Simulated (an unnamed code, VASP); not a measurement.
One calculation of ScIn3Rh, two programs

```xyz
5
Lattice="5.7359 0.0000 0.0000 -2.8679 4.9674 0.0000 0.0000 0.0000 4.8518" Properties=species:S:1:pos:R:3 pbc="T T T"
Sc    0.0000    0.0000    2.4259
In    2.8679    0.0000    0.0000
In   -1.4340    2.4837    0.0000
In    1.4340    2.4837    0.0000
Rh    0.0000    0.0000    0.0000
```

Alike in both runs: functional PBE; k mesh 12 × 12 × 8; occupations gaussian, width 0.1 eV; no spin polarisation.

The unnamed code relaxed the structure, and its values are those at the end. VASP's run is a single point on that final structure, the one shown.

|  | VASP | unnamed code |
| --- | --- | --- |
| version | VASP 6.6.1 | unnamed code |
| potentials or method | VASP PAW PBE potentials, release 64 (Sc_sv, In_d, Rh_pv) | scalar-relativistic, plane waves, PAW |
| plane-wave cutoff (eV) | 500 | 420 |
| valence electrons in the cell | 65 | 67 |

|  | VASP | unnamed code | unnamed code less VASP |
| --- | --- | --- | --- |
| gap on the k mesh at the Fermi level (eV) | none | none | - |
| pressure (GPa) | 0.1 | 0.0 | -0.09 |

A gap of «none» marks a metal or a gap that the smearing closes. VASP's potentials hold 65 valence electrons a cell and the unnamed code's 67, so a difference there can come from the potentials and not from the codes.

Time and hardware:

|  | unnamed code | VASP |
| --- | --- | --- |
| wall time | 116 s | not given |
| run on | 1 thread | 1 core |
| processor | Intel Xeon 6975P-C (Granite Rapids) | Intel Xeon 6975P-C (Granite Rapids) |
| launch command | `dft run input.yaml --threads 1 --pin off --max-ram 2560MiB --backend cpu --events-out ev --progress --plain --runs-dir out` | `mpirun -np 1 vasp_std > vasp.out` |

Each run was timed once on a host shared with other jobs, which can slow it. The unnamed code's time covers its whole relaxation, of 4 steps. The unnamed code was a development build.
